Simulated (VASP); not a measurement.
# Ca4In3GaAu4 (a cell with a defect) in VASP: density of states with PBE

Aim: the density of states of Ca4In3GaAu4 (a cell with a defect) with PBE.

All numbers are computed with VASP 6.6.1; they aren't measurements. Logs are shortened: lines on timing, memory, paths and dates and some standing lists are left out, and cuts for length are marked.

## Step 1: The cell of the first run

The cell holds a defect, 12 atoms: a = 7.607 Å, b = 4.584 Å, c = 8.356 Å, α = 89.55°, β = 89.29°, γ = 89.49°.

## Step 2: Density of states, PBE

Contents of POSCAR:

```
Ca4In3GaAu4
1.0
    7.6071440000      0.0330050000      0.0462470000
    0.0205400000      4.5840960000      0.0181120000
    0.0525870000      0.0330940000      8.3553670000
In Ga Ca Au
3 1 4 4
Direct
    0.1605240000      0.2522260000      0.0733620000
    0.3328250000      0.7530950000      0.5770410000
    0.6634780000      0.2551750000      0.4364110000
    0.8400730000      0.7287780000      0.9443330000
    0.0250610000      0.2456190000      0.6948250000
    0.4731690000      0.7463810000      0.1852950000
    0.5139750000      0.2647930000      0.8203860000
    0.9742360000      0.7699460000      0.3114240000
    0.2760730000      0.2411550000      0.3826240000
    0.2261530000      0.7416510000      0.8859580000
    0.7770660000      0.2681330000      0.1073130000
    0.7167380000      0.7543270000      0.6057210000
```

Contents of INCAR.step1:

```
PREC = Accurate ; ENCUT = 520
EDIFF = 1E-6 ; ISMEAR = -1
SIGMA = 0.1 ; LREAL = F
LASPH = T ; NELM = 100
ALGO = Normal ; ISIF = 2
LWAVE = F ; LCHARG = T
LMAXMIX = 4 ; GGA = PE
NBANDS = 80
```

Contents of KPOINTS.step1:

```
Automatic mesh
0
Gamma
  3 4 2
  0 0.5 0.5
```

Contents of INCAR.step2:

```
PREC = Accurate ; ENCUT = 520
EDIFF = 1E-6 ; ISMEAR = 0
SIGMA = 0.1 ; LREAL = F
LASPH = T ; NELM = 100
ALGO = Normal ; ISIF = 2
LWAVE = F ; LCHARG = F
LMAXMIX = 4 ; GGA = PE
LORBIT = 11 ; NEDOS = 2001
ICHARG = 11
```

Contents of KPOINTS.step2:

```
Automatic mesh
0
Gamma
  5 6 3
```

Potentials or basis: VASP PAW PBE potentials, release 64 (In_d, Ga_d, Ca_sv, Au).

On the command line:

```
> cat potpaw_PBE.64/In_d/POTCAR potpaw_PBE.64/Ga_d/POTCAR potpaw_PBE.64/Ca_sv/POTCAR potpaw_PBE.64/Au/POTCAR > POTCAR
> cp INCAR.step1 INCAR
> cp KPOINTS.step1 KPOINTS
> mpirun -np 1 vasp_std > vasp.out
> cp INCAR.step2 INCAR
> cp KPOINTS.step2 KPOINTS
> mpirun -np 1 vasp_std > vasp.out
```

OUTCAR:

```text
PREC = Accurate
   ENCUT = 520
   EDIFF = 1E-6
   ISMEAR = 0
   LREAL = F
   LASPH = T
   NELM = 100
   ISIF = 2
   GGA = PE
   LORBIT = 11
   ICHARG = 11

 ion  position               nearest neighbor table
   1  0.161  0.252  0.073-   9 2.74  10 2.77  10 2.86  11 2.93   8 3.28   5 3.34   8 3.40   7 3.40
                             4 3.44   6 3.44   6 3.44
   2  0.333  0.753  0.577-  10 2.70   9 2.79   9 2.90  12 2.93   7 3.31   5 3.38   7 3.43   6 3.43
                             5 3.44   8 3.54   3 3.58   3 3.60
   3  0.663  0.255  0.436-  12 2.72  12 2.74  11 2.87   9 2.99   7 3.39   8 3.39   6 3.39   6 3.49
                             8 3.50   5 3.52   2 3.58   2 3.60
   4  0.840  0.729  0.944-  11 2.55  11 2.87  10 2.97  12 2.99   1 3.44
   5  0.025  0.246  0.695-  10 3.19  10 3.20   9 3.21   1 3.34  12 3.36  12 3.38   2 3.38   2 3.44
                             3 3.52
   6  0.473  0.746  0.185-  10 3.15   9 3.17   9 3.20  11 3.24   3 3.39   2 3.43   1 3.44   1 3.44
                             3 3.49
   7  0.514  0.265  0.820-  10 3.13  11 3.14  12 3.25  10 3.30   2 3.31  12 3.32   3 3.39   1 3.40
                             2 3.43
   8  0.974  0.770  0.311-  12 3.13  11 3.21   9 3.23  11 3.26   1 3.28   9 3.38   3 3.39   1 3.40
                             3 3.50   2 3.54
   9  0.276  0.241  0.383-   1 2.74   2 2.79   2 2.90   3 2.99   6 3.17   6 3.20   5 3.21   8 3.23
                             8 3.38
  10  0.226  0.742  0.886-   2 2.70   1 2.77   1 2.86   4 2.97   7 3.13   6 3.15   5 3.19   5 3.20
                             7 3.30
  11  0.777  0.268  0.107-   4 2.55   4 2.87   3 2.87   1 2.93   7 3.14   8 3.21   6 3.24   8 3.26

  12  0.717  0.754  0.606-   3 2.72   3 2.74   2 2.93   4 2.99   8 3.13   7 3.25   7 3.32   5 3.36
                             5 3.38

  LATTYP: Found a triclinic cell.
 ALAT       =     7.6073561736
 B/A-ratio  =     1.0983576727
 C/A-ratio  =     0.6025980238
 COS(alpha) =     0.0079396986
 COS(beta)  =     0.0088430094
 COS(gamma) =     0.0123897124

  Lattice vectors:

 A1 = (  -7.6071440000,  -0.0330050000,  -0.0462470000)
 A2 = (  -0.0525870000,  -0.0330940000,  -8.3553670000)
 A3 = (  -0.0205400000,  -4.5840960000,  -0.0181120000)

Analysis of symmetry for initial positions (statically):
=====================================================================
 Subroutine PRICEL returns:
 Original cell was already a primitive cell.

 Routine SETGRP: Setting up the symmetry group for a
 triclinic supercell.

 Subroutine GETGRP returns: Found  1 space group operations
 (whereof  1 operations were pure point group operations)
 out of a pool of  2 trial point group operations.

The static configuration has the point symmetry C_1 .

Analysis of symmetry for dynamics (positions and initial velocities):
=====================================================================
 Subroutine PRICEL returns:
 Original cell was already a primitive cell.

 Routine SETGRP: Setting up the symmetry group for a
 triclinic supercell.

 Subroutine GETGRP returns: Found  1 space group operations
 (whereof  1 operations were pure point group operations)
 out of a pool of  2 trial point group operations.

The dynamic configuration has the point symmetry C_1 .

 Subroutine INISYM returns: Found  1 space group operations
 (whereof  1 operations are pure point group operations),
 and found     1 'primitive' translations

----------------------------------------------------------------------------------------

                                     Primitive cell

  volume of cell :     291.3460

  direct lattice vectors                    reciprocal lattice vectors
     7.607144000  0.033005000  0.046247000     0.131462937 -0.000585787 -0.000825081
     0.020540000  4.584096000  0.018112000    -0.000941281  0.218153127 -0.000858138
     0.052587000  0.033094000  8.355367000    -0.000725608 -0.000469650  0.119689979

  length of vectors
     7.607356174  4.584177797  8.355598022     0.131466831  0.218156845  0.119693100

  position of ions in fractional coordinates (direct lattice)
     0.160524000  0.252226000  0.073362000
     0.332825000  0.753095000  0.577041000
     0.663478000  0.255175000  0.436411000
     0.840073000  0.728778000  0.944333000
     0.025061000  0.245619000  0.694825000
     0.473169000  0.746381000  0.185295000
     0.513975000  0.264793000  0.820386000
     0.974236000  0.769946000  0.311424000
     0.276073000  0.241155000  0.382624000
     0.226153000  0.741651000  0.885958000
     0.777066000  0.268133000  0.107313000
     0.716738000  0.754327000  0.605721000

  ion indices of the primitive-cell ions
   primitive index   ion index
                 1           1
                 2           2
                 3           3
                 4           4
                 5           5
                 6           6
                 7           7
                 8           8
                 9           9
                10          10
                11          11
                12          12

----------------------------------------------------------------------------------------

 KPOINTS: Automatic mesh

Automatic generation of k-mesh.
 Grid dimensions read from file:
 generate k-points for:    5    6    3

 Generating k-lattice:

  Cartesian coordinates                     Fractional coordinates (reciprocal lattice)
     0.026292587 -0.000117157 -0.000165016     0.200000000 -0.000000000 -0.000000000
    -0.000156880  0.036358854 -0.000143023     0.000000000  0.166666667 -0.000000000
    -0.000241869 -0.000156550  0.039896660     0.000000000  0.000000000  0.333333333

  Length of vectors
     0.026293366  0.036359474  0.039897700

  Shift w.r.t. Gamma in fractional coordinates (k-lattice)
     0.000000000  0.000000000  0.000000000

 Subroutine IBZKPT returns following result:
 ===========================================

 Found     46 irreducible k-points:

 Following reciprocal coordinates:
            Coordinates               Weight
  0.000000  0.000000  0.000000      1.000000
  0.200000  0.000000 -0.000000      2.000000
  0.400000  0.000000  0.000000      2.000000
  0.000000  0.166667  0.000000      2.000000
  0.200000  0.166667  0.000000      2.000000
  0.400000  0.166667  0.000000      2.000000
[... 16 lines left out ...]
  0.200000  0.166667  0.333333      2.000000
  0.400000  0.166667  0.333333      2.000000
 [... further k-points ...]
   k-points           NKPTS =     46   k-points in BZ     NKDIM =     46   number of bands    NBANDS=     81
   number of dos      NEDOS =   2001   number of ions     NIONS =     12
   total plane-waves  NPLWV = 138240
   dimension x,y,z NGX =    60 NGY =   36 NGZ =   64
   dimension x,y,z NGXF=   120 NGYF=   72 NGZF=  128
   ions per type =               3   1   4   4
   NGX,Y,Z   is equivalent  to a cutoff of  13.11, 13.06, 12.73 a.u.
   NGXF,Y,Z  is equivalent  to a cutoff of  26.22, 26.11, 25.47 a.u.
 SYSTEM =  unknown system
   PREC   = accura    normal or accurate (medium, high low for compatibility)
   ISTART =      0    job   : 0-new  1-cont  2-samecut
   ICHARG =     11    charge: 1-file 2-atom 10-const
   ISPIN  =      1    spin polarized calculation?
   LNONCOLLINEAR =      F non collinear calculations
   LSORBIT =      F    spin-orbit coupling
   LASPH  =      T    aspherical Exc in radial PAW
   ENCUT  =  520.0 eV  38.22 Ry    6.18 a.u.  14.14  8.52 15.54*2*pi/ulx,y,z
   NELM   =    100;   NELMIN=  2; NELMDL=  0     # of ELM steps
   EDIFF  = 0.1E-05   stopping-criterion for ELM
   LREAL  =      F    real-space projection
   EDIFFG = 0.1E-04   stopping-criterion for IOM
   NSW    =      0    number of steps for IOM
   IBRION =     -1    ionic relax: 0-MD 1-quasi-New 2-CG
   NFREE  =      0    steps in history (QN), initial steepest desc. (CG)
   ISIF   =      2    stress and relaxation
   ISYM   =      2    0-nonsym 1-usesym 2-fastsym
   POTIM  = 0.5000    time-step for ionic-motion
   TEBEG  =    0.0;   TEEND  =   0.0 temperature during run
   PSTRESS=    0.0 pullay stress
   NELECT =     136.0000    total number of electrons
   NUPDOWN=      -1.0000    fix difference up-down
   EMIN   =  10.00;   EMAX   =-10.00  energy-range for DOS
   EFERMI =   0.00;   METHOD = LEGACY
   ISMEAR =     0;   SIGMA  =   0.10  broadening in eV -4-tet -1-fermi 0-gaus
   EFERMI_NEDOS =   21; number of points for ismear=-14 and -15
   IALGO  =     38    algorithm
   IMIX   =      4    mixing-type and parameters
     AMIX     =   0.40;   BMIX     =  1.00
     AMIX_MAG =   1.60;   BMIX_MAG =  1.00
  volume/ion in A,a.u.               =      24.28       163.84
  Fermi-wavevector in a.u.,A,eV,Ry     =   1.269945  2.399847 21.942921  1.612759
  Thomas-Fermi vector in A             =   2.402959
   LORBIT       =     11    0 simple, 1 ext, 2 COOP (PROOUT), +10 PAW based schemes
   GGA     = PE    functional components
   LHFCALC =     F    Hartree Fock is set to
   AEXX    =    0.0000 exact exchange contribution
   IVDW    =     0    specifies the selected vdW correction
   LEPSILON=     F    determine dielectric tensor
   LRPA    =     F    only Hartree local field effects (RPA)
 non-spin polarized calculation
 Gauss-broadening in eV      SIGMA  =   0.10
  energy-cutoff  :      520.00
  volume of cell :      291.35
 maximum number of plane-waves:      7878
 NGX is ok and might be reduce to    60

 number of electron     135.9999997 magnetization

 Free energy of the ion-electron system (eV)
  ---------------------------------------------------
  ext. energy  EPLUGINS =         0.00000000
  ---------------------------------------------------
  free energy    TOTEN  =       -39.01930290 eV

  energy without entropy =      -38.99169408  energy(sigma->0) =      -39.00549849

 E-fermi :   5.8752     XC(G=0): -10.1693

 val. band max:        5.8731265951   @ k =   0.0000   0.1667   0.3333
 cond. band min:       5.8887353628   @ k =   0.0000   0.0000   0.3333
 fundamental gap:      0.0156087677
 Fermi energy:         5.8752493845

 k-point     1 :       0.0000    0.0000    0.0000
  band No.  band energies     occupation
      1     -35.5183      2.00000
      2     -35.4813      2.00000
      3     -35.4765      2.00000
      4     -35.4617      2.00000
      5     -16.5709      2.00000
      6     -16.5571      2.00000
[... 72 lines left out ...]
     79       8.7435      0.00000
     80       8.8127      0.00000

 k-point     2 :       0.2000    0.0000   -0.0000
  band No.  band energies     occupation
      1     -35.5182      2.00000
      2     -35.4813      2.00000
      3     -35.4764      2.00000
      4     -35.4618      2.00000
      5     -16.5717      2.00000
      6     -16.5584      2.00000
[... 1818 lines left out ...]
 k-point    24 :       0.4000    0.1667    0.3333
  band No.  band energies     occupation
      1     -35.5180      2.00000
      2     -35.4811      2.00000
      3     -35.4761      2.00000
      4     -35.4620      2.00000
      5     -16.5692      2.00000
      6     -16.5568      2.00000
[... 72 lines left out ...]
     79       8.9618      0.00000
     80       9.1362      0.00000

 [... further k-points ...]

 [bands above 80 left out]

------------------------ aborting loop because EDIFF is reached ----------------------------------------

  FORCE on cell =-STRESS in cart. coord.  units (eV):
  Direction    XX          YY          ZZ          XY          YZ          ZX
  --------------------------------------------------------------------------------------
  -------------------------------------------------------------------------------------
  Total       -1.1464791      1.3269134      2.3491239     -0.1538208     -1.5244844     -0.1047525
  in kB       -6.3047462      7.2969953     12.9183602     -0.8458950     -8.3834826     -0.5760578
  external PRESSURE =       4.6368698 kB  Pullay stress =       0.0000000 kB

 VOLUME and BASIS-vectors are now :
 -----------------------------------------------------------------------------
  energy-cutoff  :      520.00
  volume of cell :      291.35
      direct lattice vectors                 reciprocal lattice vectors
     7.607144000  0.033005000  0.046247000     0.131462937 -0.000585787 -0.000825081
     0.020540000  4.584096000  0.018112000    -0.000941281  0.218153127 -0.000858138
     0.052587000  0.033094000  8.355367000    -0.000725608 -0.000469650  0.119689979

 POSITION                                       TOTAL-FORCE (eV/Angst)
 -----------------------------------------------------------------------------------
      1.23017      1.16395      0.62496        -0.060772     -0.135456     -0.207570
      2.57766      3.48234      4.85042         0.101258     -0.154365     -0.558719
      5.07536      1.20609      3.68168        -0.149589      0.029718     -0.419545
      6.45519      3.39977      7.94230        -0.062186      0.642949     -0.527568
      0.23223      1.14976      5.81113        -0.373206     -0.002760      0.072250
      3.62454      3.44323      1.58361         0.205490      0.097154      0.033729
      3.95846      1.25795      6.88319         0.334021     -0.219275     -0.021539
      7.44335      3.57197      2.66106         0.045032     -0.185322      0.030543
      2.12520      1.12725      3.21410        -0.010194      0.242872      0.300770
      1.78220      3.43658      7.42640        -0.325049      0.252024      0.410334
      5.92240      1.25835      0.93743        -0.055193     -0.507668      0.040927
      5.49968      3.50161      5.10783         0.350388     -0.059870      0.846389
 -----------------------------------------------------------------------------------
    total drift:                               -0.006779      0.004324     -0.007382

  FREE ENERGIE OF THE ION-ELECTRON SYSTEM (eV)
  ---------------------------------------------------
  free  energy   TOTEN  =       -39.0193029001 eV

  energy  without entropy=      -38.9916940779  energy(sigma->0) =      -39.00549849

 total charge

# of ion       s       p       d       tot
------------------------------------------
    1        0.894   0.721   9.857  11.472
    2        0.894   0.702   9.858  11.454
    3        0.899   0.693   9.859  11.452
    4        0.951   0.617   9.948  11.517
    5        2.046   5.846   0.206   8.098
    6        2.048   5.847   0.212   8.107
    7        2.049   5.847   0.212   8.108
    8        2.048   5.848   0.214   8.109
    9        0.705   0.355   8.656   9.716
   10        0.712   0.381   8.650   9.743
   11        0.707   0.365   8.644   9.716
   12        0.705   0.341   8.664   9.710
--------------------------------------------------
tot         14.658  27.564  74.981 117.203
```

Run time: 12 min. Hardware: 1 thread of AMD EPYC 9R45 (Zen 5), shared host; peak memory 0.95 GiB.

Results:

| Property | Result |
| --- | --- |
| Valence electrons inside the program's atomic spheres | In 11.47, 11.45; Ga 11.52; Ca 8.10, 8.11; Au 9.72, 9.74, 9.71 |

Levels at points of the mesh, in eV from the Fermi level:
```csv
k point,band 66,band 67,band 68,band 69,band 70,band 71
"(0.00, 0.00, 0.00)",-0.20,0.31,0.53,0.88,1.14,1.40
"(0.00, 0.50, 0.00)",-1.72,-1.09,-1.05,-0.24,-0.12,0.13
```

Caveat: the k points lie up to 0.38 Å⁻¹ apart; spin-orbit coupling is left out, which moves the levels of the heavy elements.
